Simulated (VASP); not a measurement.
A run of VASP 6.6.1 is set up as follows.

File INCAR:

```
ALGO     = Normal         # electronic algorithm
EDIFF    = 1E-6           # SCF threshold, eV
ENCUT    = 520            # plane-wave cutoff, eV
GGA      = PE             # functional
ISIF     = 2              # what is computed and relaxed
ISMEAR   = 0              # smearing method
ISPIN    = 2              # spin polarisation
LASPH    = True           # aspherical terms in the spheres
LCHARG   = False          # write CHGCAR
LORBIT   = 11             # projections on sites
LREAL    = False          # projectors in reciprocal space
LWAVE    = False          # write WAVECAR
MAGMOM   = 0 0 0 0 1 1 1  # initial moments
NBANDS   = 47             # bands
NELM     = 150            # most SCF steps
PREC     = Accurate       # precision mode
SIGMA    = 0.1            # smearing width, eV
```

File KPOINTS:

```
k-points
0
Gamma
  6 6 2
```

POSCAR

```
Zn2Ga2O3
1.0
    3.0577900306      0.0000000000      0.0000000000
   -1.5288950153      2.6481238460      0.0000000000
    0.0000000000      0.0000000000     11.9389863951
Zn Ga O
2 2 3
Direct
    0.3333333333      0.6666666667      0.1045589607
    0.6666666667      0.3333333333      0.8954410393
    0.0000000000      0.0000000000      0.6694281933
    0.0000000000      0.0000000000      0.3305718067
    0.6666666667      0.3333333333      0.2072423867
    0.3333333333      0.6666666667      0.7927576133
    0.0000000000      0.0000000000      0.0000000000
```

Potentials or basis: VASP PAW PBE potentials, release 64 (Zn, Ga_d, O).

The run is started by

```bash
$ cat potpaw_PBE.64/Zn/POTCAR potpaw_PBE.64/Ga_d/POTCAR potpaw_PBE.64/O/POTCAR > POTCAR
$ mpirun -np 1 vasp_std > vasp.out
```

What does it give for the largest force?

0.125 eV/Å.

Estimate the band gap on the k mesh.

zero (filled and empty bands overlap).

Stress tensor (GPa, compression positive):
```
0.84 0.00 0.00
0.00 0.84 0.00
0.00 0.00 0.69
```

Caveat: the k points lie up to 0.40 Å⁻¹ apart.

Timing: the PBE single point behind this (7 atoms in its input) took 2.2 min (wall time) on one MPI rank of virtual AMD Turin. The host was shared with other jobs, which can slow a run.
